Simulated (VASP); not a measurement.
# ScRhC4N4 (P-43m) in VASP: further runs

The runs below take ScRhC4N4 through single point, with PBE.

Everything below comes from runs of VASP 6.6.1. Logs are shortened: lines on timing, memory, paths and dates and some standing lists are left out, and cuts for length are marked.

## 1. The cell of the first run

It takes space group P-43m (No. 215, cubic). The conventional cell has a = 6.013 Å, b = 6.013 Å, c = 6.013 Å, α = 90.00°, β = 90.00°, γ = 90.00°. Within 2.8 Å of Sc (site symmetry -43m) lie 4 N at 2.12 Å. Rh (site symmetry -43m) has 4 C at 1.92 Å within 2.5 Å. Within 1.6 Å of C (site symmetry 3m) lie 1 N at 1.17 Å. Within 1.6 Å of N (site symmetry 3m) lie 1 C at 1.17 Å.

## 2. Single point, PBE, collinear spin, ferromagnetic start

INCAR reads:

```
PREC = Accurate
ENCUT = 520
EDIFF = 1E-6
ISMEAR = 0
SIGMA = 0.1
LREAL = False
LASPH = True
NELM = 150
ALGO = Normal
ISIF = 2
LWAVE = False
LCHARG = True
ISPIN = 2
MAGMOM = 0 1 0 0 0 0 0 0 0 0
LORBIT = 11
LMAXMIX = 4
GGA = PE
LELF = True
LVHAR = True
NBANDS = 46
```

KPOINTS reads:

```
regular mesh
0
Gamma
  4 4 4
```

POSCAR reads:

```
ScRhC4N4
1.0
    6.0125257000      0.0000000000      0.0000000000
    0.0000000000      6.0125257000      0.0000000000
    0.0000000000      0.0000000000      6.0125257000
Sc Rh C N
1 1 4 4
Direct
    0.5000000000      0.5000000000      0.5000000000
    0.0000000000      0.0000000000      0.0000000000
    0.1840791200      0.1840791200      0.1840791200
    0.1840791200      0.8159208800      0.8159208800
    0.8159208800      0.1840791200      0.8159208800
    0.8159208800      0.8159208800      0.1840791200
    0.2964278900      0.2964278900      0.2964278900
    0.2964278900      0.7035721100      0.7035721100
    0.7035721100      0.2964278900      0.7035721100
    0.7035721100      0.7035721100      0.2964278900
```

Potentials or basis: VASP PAW PBE potentials, release 64 (Sc_sv, Rh_pv, C, N).

Started as:

```
$ cat potpaw_PBE.64/Sc_sv/POTCAR potpaw_PBE.64/Rh_pv/POTCAR potpaw_PBE.64/C/POTCAR potpaw_PBE.64/N/POTCAR > POTCAR
$ mpirun -np 1 vasp_std > vasp.out
```

OUTCAR:

```text
PREC = Accurate
   ENCUT = 520
   EDIFF = 1E-6
   ISMEAR = 0
   LREAL = False
   LASPH = True
   NELM = 150
   ISIF = 2
   ISPIN = 2
   LORBIT = 11
   GGA = PE

 ion  position               nearest neighbor table
   1  0.500  0.500  0.500-   7 2.12   8 2.12   9 2.12  10 2.12
   2  0.000  0.000  0.000-   3 1.92   4 1.92   5 1.92   6 1.92
   3  0.184  0.184  0.184-   7 1.17   2 1.92
   4  0.184  0.816  0.816-   8 1.17   2 1.92
   5  0.816  0.184  0.816-   9 1.17   2 1.92
   6  0.816  0.816  0.184-  10 1.17   2 1.92
   7  0.296  0.296  0.296-   3 1.17   1 2.12
   8  0.296  0.704  0.704-   4 1.17   1 2.12
   9  0.704  0.296  0.704-   5 1.17   1 2.12
  10  0.704  0.704  0.296-   6 1.17   1 2.12

  LATTYP: Found a simple cubic cell.
 ALAT       =     6.0125257000

  Lattice vectors:

 A1 = (   6.0125257000,   0.0000000000,   0.0000000000)
 A2 = (   0.0000000000,   6.0125257000,   0.0000000000)
 A3 = (   0.0000000000,   0.0000000000,   6.0125257000)

Analysis of symmetry for initial positions (statically):
=====================================================================
 Subroutine PRICEL returns:
 Original cell was already a primitive cell.

 Routine SETGRP: Setting up the symmetry group for a
 simple cubic supercell.

 Subroutine GETGRP returns: Found 24 space group operations
 (whereof 24 operations were pure point group operations)
 out of a pool of 48 trial point group operations.

The static configuration has the point symmetry T_d .

Analysis of symmetry for dynamics (positions and initial velocities):
=====================================================================
 Subroutine PRICEL returns:
 Original cell was already a primitive cell.

 Routine SETGRP: Setting up the symmetry group for a
 simple cubic supercell.

 Subroutine GETGRP returns: Found 24 space group operations
 (whereof 24 operations were pure point group operations)
 out of a pool of 48 trial point group operations.

The dynamic configuration has the point symmetry T_d .

Analysis of structural, dynamic, and magnetic symmetry:
=====================================================================
 Subroutine PRICEL returns:
 Original cell was already a primitive cell.

 Routine SETGRP: Setting up the symmetry group for a
 simple cubic supercell.

 Subroutine GETGRP returns: Found 24 space group operations
 (whereof 24 operations were pure point group operations)
 out of a pool of 48 trial point group operations.

The overall configuration has the point symmetry T_d .

 Subroutine INISYM returns: Found 24 space group operations
 (whereof 24 operations are pure point group operations),
 and found     1 'primitive' translations

----------------------------------------------------------------------------------------

                                     Primitive cell

  volume of cell :     217.3556

  direct lattice vectors                    reciprocal lattice vectors
     6.012525700  0.000000000  0.000000000     0.166319455  0.000000000  0.000000000
     0.000000000  6.012525700  0.000000000     0.000000000  0.166319455  0.000000000
     0.000000000  0.000000000  6.012525700     0.000000000  0.000000000  0.166319455

  length of vectors
     6.012525700  6.012525700  6.012525700     0.166319455  0.166319455  0.166319455

  position of ions in fractional coordinates (direct lattice)
     0.500000000  0.500000000  0.500000000
     0.000000000  0.000000000  0.000000000
     0.184079120  0.184079120  0.184079120
     0.184079120  0.815920880  0.815920880
     0.815920880  0.184079120  0.815920880
     0.815920880  0.815920880  0.184079120
     0.296427890  0.296427890  0.296427890
     0.296427890  0.703572110  0.703572110
     0.703572110  0.296427890  0.703572110
     0.703572110  0.703572110  0.296427890

[... 53 lines left out ...]
   total plane-waves  NPLWV = 110592
   dimension x,y,z NGX =    48 NGY =   48 NGZ =   48
   dimension x,y,z NGXF=    96 NGYF=   96 NGZF=   96
   ions per type =               1   1   4   4
   NGX,Y,Z   is equivalent  to a cutoff of  13.27, 13.27, 13.27 a.u.
   NGXF,Y,Z  is equivalent  to a cutoff of  26.54, 26.54, 26.54 a.u.
 SYSTEM =  unknown system
   PREC   = accura    normal or accurate (medium, high low for compatibility)
   ISTART =      0    job   : 0-new  1-cont  2-samecut
   ICHARG =      2    charge: 1-file 2-atom 10-const
   ISPIN  =      2    spin polarized calculation?
   LNONCOLLINEAR =      F non collinear calculations
   LSORBIT =      F    spin-orbit coupling
   LASPH  =      T    aspherical Exc in radial PAW
   ENCUT  =  520.0 eV  38.22 Ry    6.18 a.u.  11.18 11.18 11.18*2*pi/ulx,y,z
   NELM   =    150;   NELMIN=  2; NELMDL= -5     # of ELM steps
   EDIFF  = 0.1E-05   stopping-criterion for ELM
   LREAL  =      F    real-space projection
   EDIFFG = 0.1E-04   stopping-criterion for IOM
   NSW    =      0    number of steps for IOM
   IBRION =     -1    ionic relax: 0-MD 1-quasi-New 2-CG
   NFREE  =      0    steps in history (QN), initial steepest desc. (CG)
   ISIF   =      2    stress and relaxation
   ISYM   =      2    0-nonsym 1-usesym 2-fastsym
   POTIM  = 0.5000    time-step for ionic-motion
   TEBEG  =    0.0;   TEEND  =   0.0 temperature during run
   PSTRESS=    0.0 pullay stress
   NELECT =      62.0000    total number of electrons
   NUPDOWN=      -1.0000    fix difference up-down
   EMIN   =  10.00;   EMAX   =-10.00  energy-range for DOS
   EFERMI =   0.00;   METHOD = LEGACY
   ISMEAR =     0;   SIGMA  =   0.10  broadening in eV -4-tet -1-fermi 0-gaus
   EFERMI_NEDOS =   21; number of points for ismear=-14 and -15
   IALGO  =     38    algorithm
   IMIX   =      4    mixing-type and parameters
     AMIX     =   0.40;   BMIX     =  1.00
     AMIX_MAG =   1.60;   BMIX_MAG =  1.00
  volume/ion in A,a.u.               =      21.74       146.68
  Fermi-wavevector in a.u.,A,eV,Ry     =   1.077660  2.036482 15.801142  1.161351
  Thomas-Fermi vector in A             =   2.213578
   LORBIT       =     11    0 simple, 1 ext, 2 COOP (PROOUT), +10 PAW based schemes
   GGA     = PE    functional components
   LHFCALC =     F    Hartree Fock is set to
   AEXX    =    0.0000 exact exchange contribution
   IVDW    =     0    specifies the selected vdW correction
   LEPSILON=     F    determine dielectric tensor
   LRPA    =     F    only Hartree local field effects (RPA)
 spin polarized calculation
 Gauss-broadening in eV      SIGMA  =   0.10
  energy-cutoff  :      520.00
  volume of cell :      217.36
 maximum number of plane-waves:      5904
 NGX is ok and might be reduce to    48

 number of electron      61.9999983 magnetization       2.0000230

 Free energy of the ion-electron system (eV)
  ---------------------------------------------------
  ext. energy  EPLUGINS =         0.00000000
  ---------------------------------------------------
  free energy    TOTEN  =       -82.48944309 eV

  energy without entropy =      -82.45128388  energy(sigma->0) =      -82.47036349

 E-fermi :  -0.2824     XC(G=0):  -7.1289

 val. band max:       -0.3005907157   @ k =   0.5000   0.2500   0.2500
 cond. band min:      -0.2600666049   @ k =   0.5000   0.5000   0.2500
 fundamental gap:      0.0405241108
 Fermi energy:        -0.2824068807

 spin component 1

 k-point     1 :       0.0000    0.0000    0.0000
  band No.  band energies     occupation
      1     -50.5725      1.00000
      2     -47.7835      1.00000
      3     -47.7835      1.00000
      4     -47.7835      1.00000
      5     -29.1981      1.00000
      6     -29.1981      1.00000
[... 449 lines left out ...]
     42       4.9159      0.00000
     43       4.9159      0.00000
 Fermi energy:        -0.2824068807

 spin component 2

 k-point     1 :       0.0000    0.0000    0.0000
  band No.  band energies     occupation
      1     -50.5604      1.00000
      2     -47.1022      1.00000
      3     -47.1022      1.00000
      4     -47.1022      1.00000
      5     -29.1849      1.00000
      6     -29.1849      1.00000
[... 449 lines left out ...]
     42       5.1914      0.00000
     43       5.1914      0.00000
 [bands above 43 left out]

------------------------ aborting loop because EDIFF is reached ----------------------------------------

  FORCE on cell =-STRESS in cart. coord.  units (eV):
  Direction    XX          YY          ZZ          XY          YZ          ZX
  --------------------------------------------------------------------------------------
  -------------------------------------------------------------------------------------
  Total        4.2201081      4.2201081      4.2201081      0.0000000      0.0000000     -0.0000000
  in kB       31.1073715     31.1073715     31.1073715      0.0000000      0.0000000     -0.0000000
  external PRESSURE =      31.1073715 kB  Pullay stress =       0.0000000 kB

 VOLUME and BASIS-vectors are now :
 -----------------------------------------------------------------------------
  energy-cutoff  :      520.00
  volume of cell :      217.36
      direct lattice vectors                 reciprocal lattice vectors
     6.012525700  0.000000000  0.000000000     0.166319455  0.000000000  0.000000000
     0.000000000  6.012525700  0.000000000     0.000000000  0.166319455  0.000000000
     0.000000000  0.000000000  6.012525700     0.000000000  0.000000000  0.166319455

 POSITION                                       TOTAL-FORCE (eV/Angst)
 -----------------------------------------------------------------------------------
      3.00626      3.00626      3.00626        -0.000000      0.000000      0.000000
      0.00000      0.00000      0.00000        -0.000000      0.000000      0.000000
      1.10678      1.10678      1.10678        -0.683237     -0.683237     -0.683237
      1.10678      4.90575      4.90575        -0.683237      0.683237      0.683237
      4.90575      1.10678      4.90575         0.683237     -0.683237      0.683237
      4.90575      4.90575      1.10678         0.683237      0.683237     -0.683237
      1.78228      1.78228      1.78228         1.520282      1.520282      1.520282
      1.78228      4.23025      4.23025         1.520282     -1.520282     -1.520282
      4.23025      1.78228      4.23025        -1.520282      1.520282     -1.520282
      4.23025      4.23025      1.78228        -1.520282     -1.520282      1.520282
 -----------------------------------------------------------------------------------
    total drift:                                0.000000      0.000000      0.000000

  FREE ENERGIE OF THE ION-ELECTRON SYSTEM (eV)
  ---------------------------------------------------
  free  energy   TOTEN  =       -82.4894430858 eV

  energy  without entropy=      -82.4512838843  energy(sigma->0) =      -82.47036349

 total charge

# of ion       s       p       d       tot
------------------------------------------
    1        2.202   6.183   0.954   9.340
    2        0.481   6.537   7.081  14.099
    3        0.960   1.624   0.000   2.583
    4        0.960   1.624   0.000   2.583
    5        0.960   1.624   0.000   2.583
    6        0.960   1.624   0.000   2.583
    7        1.300   2.631   0.000   3.932
    8        1.300   2.631   0.000   3.932
    9        1.300   2.631   0.000   3.932
   10        1.300   2.631   0.000   3.932
--------------------------------------------------
tot         11.725  29.739   8.035  49.499

 magnetization (x)

# of ion       s       p       d       tot
------------------------------------------
    1        0.001   0.002   0.014   0.017
    2        0.003   0.141   0.760   0.905
    3        0.017   0.022   0.000   0.039
    4        0.017   0.022   0.000   0.039
    5        0.017   0.022   0.000   0.039
    6        0.017   0.022   0.000   0.039
    7        0.005   0.069   0.000   0.074
    8        0.005   0.069   0.000   0.074
    9        0.005   0.069   0.000   0.074
   10        0.005   0.069   0.000   0.074
--------------------------------------------------
tot          0.091   0.509   0.773   1.373
```

Run time: 1.9 min. Hardware: 1 thread of Intel Xeon 6975P-C (Granite Rapids), shared host; peak memory 0.5 GiB.

Results:

| Item | Value |
| --- | --- |
| Free energy | -82.4894 eV |
| Pressure | 3.1 GPa |
| Largest force | 2.633 eV/Å |
| Band gap on the k mesh | zero (filled and empty bands overlap) |
| Net moment | 2.00 μB per cell |
| Site moments | Sc +0.02; Rh +0.91; C +0.04; N +0.07 μB |
| Valence electrons inside the program's atomic spheres | Sc 9.34; Rh 14.10; C 2.58; N 3.93 |

Forces on the atoms (eV/Å):
```
Sc   0.000  0.000  0.000
Rh   0.000  0.000  0.000
C   -0.683 -0.683 -0.683
C   -0.683  0.683  0.683
C    0.683 -0.683  0.683
C    0.683  0.683 -0.683
N    1.520  1.520  1.520
N    1.520 -1.520 -1.520
N   -1.520  1.520 -1.520
N   -1.520 -1.520  1.520
```

Levels at points of the mesh, in eV from the Fermi level:
Spin up:
| k point | band 30 | band 31 | band 32 | band 33 | band 34 | band 35 |
| --- | --- | --- | --- | --- | --- | --- |
| (0.00, 0.00, 0.00) | -0.59 | -0.59 | -0.59 | 1.78 | 1.78 | 2.35 |
| (0.50, 0.00, 0.00) | -0.70 | -0.50 | -0.50 | 1.56 | 1.86 | 2.47 |
| (0.50, 0.50, 0.00) | -0.65 | -0.40 | -0.40 | 1.52 | 1.91 | 2.42 |
| (0.50, 0.50, 0.50) | -0.44 | -0.44 | -0.44 | 1.79 | 1.79 | 2.48 |
Spin down:
```
           k point  band 26  band 27  band 28  band 29  band 30  band 31  band 32  band 33  band 34  band 35
(0.00, 0.00, 0.00)    -3.92    -3.92    -2.21    -2.21    -0.03    -0.03    -0.03     1.84     1.84     2.49
(0.50, 0.00, 0.00)    -4.00    -4.00    -2.12    -1.91    -0.18     0.08     0.08     1.60     2.01     2.54
(0.50, 0.50, 0.00)    -4.00    -4.00    -2.07    -1.89    -0.11     0.20     0.20     1.56     2.08     2.48
(0.50, 0.50, 0.50)    -3.80    -3.80    -2.15    -2.15     0.16     0.16     0.16     1.84     1.84     2.57
```

Caveat: the cell stands under pressure; forces of over 1 eV/Å act on the atoms, so gaps and moduli don't describe the material at rest.

## 3. Single point, PBE, collinear spin, ferromagnetic start

This run uses another cell than the first one, of 22.09 Å³/atom.

INCAR reads:

```
PREC = Accurate
ENCUT = 520
EDIFF = 1E-6
ISMEAR = 0
SIGMA = 0.1
LREAL = F
LASPH = T
NELM = 150
ALGO = Normal
ISIF = 2
LWAVE = F
LCHARG = F
ISPIN = 2
MAGMOM = 0 1 0 0 0 0 0 0 0 0
LORBIT = 11
LMAXMIX = 4
GGA = PE
NBANDS = 46
```

KPOINTS is that of step 2.

POSCAR reads:

```
ScRhC4N4
1.0
    6.0453567383      0.0000000000      0.0000000000
    0.0000000000      6.0453567383      0.0000000000
    0.0000000000      0.0000000000      6.0453567383
Sc Rh C N
1 1 4 4
Direct
    0.5000000000      0.5000000000      0.5000000000
    0.0000000000      0.0000000000      0.0000000000
    0.1884526305      0.1884526305      0.1884526305
    0.1884526305      0.8115473695      0.8115473695
    0.8115473695      0.1884526305      0.8115473695
    0.8115473695      0.8115473695      0.1884526305
    0.3016839049      0.3016839049      0.3016839049
    0.3016839049      0.6983160951      0.6983160951
    0.6983160951      0.3016839049      0.6983160951
    0.6983160951      0.6983160951      0.3016839049
```

Potentials or basis: VASP PAW PBE potentials, release 64 (Sc_sv, Rh_pv, C, N).

Started as:

```
$ cat potpaw_PBE.64/Sc_sv/POTCAR potpaw_PBE.64/Rh_pv/POTCAR potpaw_PBE.64/C/POTCAR potpaw_PBE.64/N/POTCAR > POTCAR
$ mpirun -np 1 vasp_std > vasp.out
```

Run time: 1.9 min. Hardware: 1 thread of Intel Xeon 6975P-C (Granite Rapids), shared host; peak memory 0.5 GiB.

The run converged. Its results:

| Property | Result |
| --- | --- |
| Free energy | -82.7056 eV |
| Pressure | 0.4 GPa |
| Largest force | 0.316 eV/Å |
| Band gap on the k mesh | zero (filled and empty bands overlap) |
| Net moment | 2.00 μB per cell |
| Site moments | Sc +0.01; Rh +1.00; C +0.04; N +0.06 μB |
| Valence electrons inside the program's atomic spheres | Sc 9.45; Rh 13.91; C 2.53; N 3.92 |

Forces in eV/Å, atoms in the order of the input:
```
Sc   0.000  0.000  0.000
Rh   0.000  0.000  0.000
C   -0.182 -0.182 -0.182
C   -0.182  0.182  0.182
C    0.182 -0.182  0.182
C    0.182  0.182 -0.182
N    0.148  0.148  0.148
N    0.148 -0.148 -0.148
N   -0.148  0.148 -0.148
N   -0.148 -0.148  0.148
```

Levels at points of the mesh, in eV from the Fermi level:
Spin up:
| k point | band 28 | band 29 | band 30 | band 31 | band 32 | band 33 | band 34 | band 35 | band 36 | band 37 |
| --- | --- | --- | --- | --- | --- | --- | --- | --- | --- | --- |
| (0.00, 0.00, 0.00) | -2.41 | -2.41 | -0.64 | -0.64 | -0.64 | 1.91 | 1.91 | 2.42 | 2.42 | 2.42 |
| (0.50, 0.00, 0.00) | -2.32 | -2.12 | -0.75 | -0.56 | -0.56 | 1.69 | 1.94 | 2.57 | 2.57 | 2.64 |
| (0.50, 0.50, 0.00) | -2.28 | -2.10 | -0.68 | -0.48 | -0.48 | 1.64 | 1.98 | 2.56 | 2.56 | 2.68 |
| (0.50, 0.50, 0.50) | -2.37 | -2.37 | -0.50 | -0.50 | -0.50 | 1.92 | 1.92 | 2.59 | 2.59 | 2.59 |
Spin down:
| k point | band 28 | band 29 | band 30 | band 31 | band 32 | band 33 |
| --- | --- | --- | --- | --- | --- | --- |
| (0.00, 0.00, 0.00) | -2.05 | -2.05 | -0.02 | -0.02 | -0.02 | 1.97 |
| (0.50, 0.00, 0.00) | -1.97 | -1.76 | -0.18 | 0.08 | 0.08 | 1.73 |
| (0.50, 0.50, 0.00) | -1.93 | -1.76 | -0.09 | 0.17 | 0.17 | 1.69 |
| (0.50, 0.50, 0.50) | -2.02 | -2.02 | 0.15 | 0.15 | 0.15 | 1.98 |

The gap in the log of VASP goes by the Fermi energy; the results here count the filled bands.